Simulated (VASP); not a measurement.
**MoS2: single point with r2SCAN**

Crystal: MoS2.

```
Mo S
1.0
     3.20580    0.00000    0.00000
    -1.60290    2.77631    0.00000
     0.00000    0.00000    6.27011
Mo S
1 2
Direct
  0.00000 0.00000 0.50000
  0.66667 0.33333 0.74468
  0.33333 0.66667 0.25532
```

| Item | Value |
| --- | --- |
| Program | VASP 6.6.1 |
| Task | single point |
| Functional | r2SCAN |
| Potentials or basis | VASP PAW PBE potentials, release 64 (Mo_sv, S) |
| Cutoff | 520 eV |
| k mesh | 9 × 9 × 4 |
| Occupations | fermi-dirac, width 0.05 eV |
| Spin | no spin polarisation |
| Dipole correction | no |
| Further INCAR settings | ALGO = Normal; EDIFF = 1e-07; NBANDS = 20 |

* Pressure: 2.9 GPa
* Largest force: 0.423 eV/Å
* Band gap on the k mesh: zero (bands 13 and 14 overlap by 1.20 eV)

Forces in eV/Å, atoms in the order of the input:
```
Mo   0.000  0.000  0.000
S    0.000  0.000  0.423
S    0.000  0.000 -0.423
```

Stress tensor (GPa, compression positive):
```
2.59 0.00 0.00
0.00 2.59 0.00
0.00 0.00 3.52
```

Levels at points of the mesh, in eV from the Fermi level:
```
           k point  band 11  band 12  band 13  band 14  band 15  band 16
(0.00, 0.00, 0.00)    -1.12    -1.03    -1.03    -0.42    -0.42     3.42
(0.00, 0.00, 0.50)    -1.04    -1.04    -0.49    -0.49    -0.06     3.60
```

Wall time 110 s on 1 thread of Intel(R) Xeon(R) 6975P-C (Granite Rapids), with other jobs on the host, peak memory 0.19 GiB.

Caveat: the PAW data sets were made with another functional, which shifts forces and pressure a little.
